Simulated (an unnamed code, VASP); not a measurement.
## BaS: VASP beside the unnamed code

The input INCAR:

```
PREC = Accurate ; ENCUT = 520
EDIFF = 1E-6 ; ISMEAR = 1
SIGMA = 0.5 ; LREAL = F
LASPH = T ; NELM = 100
ALGO = Normal ; ISIF = 2
LWAVE = F ; LCHARG = F
GGA = PS ; NBANDS = 15
```

Contents of KPOINTS:

```
Automatic mesh
0
Gamma
  6 6 6
```

The input POSCAR:

```
BaS
1.0
    0.0000000000      3.2119099263      3.2119099263
    3.2119099263      0.0000000000      3.2119099263
    3.2119099263      3.2119099263      0.0000000000
Ba S
1 1
Direct
    0.0000000000      0.0000000000      0.0000000000
    0.5000000000      0.5000000000      0.5000000000
```

Input for the unnamed code:

```yaml
crystal:
  lattice:
    - [0.0, 3.2119099263, 3.2119099263]
    - [3.2119099263, 0.0, 3.2119099263]
    - [3.2119099263, 3.2119099263, 0.0]
  atoms:
    - { symbol: Ba, position: [0.0, 0.0, 0.0] }
    - { symbol: S, position: [0.5, 0.5, 0.5] }
kpoints:
  mp_grid: { grid: [6, 6, 6] }
hamiltonian:
  xc: pbesol
scf:
  occupations: { method: methfessel_paxton, width: 0.5 }
  n_extra_bands: 4
output:
  forces: true
  stress: true
  eigenvalues: true
```

Alike in both runs: task single point; functional PBEsol; k mesh 6 × 6 × 6; occupations methfessel-paxton of order 1, width 0.5 eV; no spin polarisation.

```csv
,VASP,unnamed code
version,VASP 6.6.1,unnamed code
potentials or method,"VASP PAW PBE potentials, release 64 (Ba_sv, S)",plane waves
plane-wave cutoff (eV),520,420
valence electrons in the cell,16,16
```

|  | VASP | unnamed code | unnamed code less VASP |
| --- | --- | --- | --- |
| pressure (GPa) | -1.3 | -1.8 | -0.48 |

VASP's potentials were made for PBE, not for PBEsol. With one functional, cell and mesh, what is left measures potentials, basis and numerics. The unnamed code's warnings: smearing energy in gap.

Neither program's run includes spin-orbit coupling.

Cost of the runs:

- unnamed code: 0.7 s of wall time on 4 threads (processor not recorded), started by `dft run input.yaml --threads 4 --pin off --max-ram 3686MiB --backend cpu --events-out ev --progress --plain --runs-dir out`.

Each run was timed once on a shared host, so it is rough. A run may also have computed things that aren't shown. The unnamed code was a development build. These times show the scale of the cost.
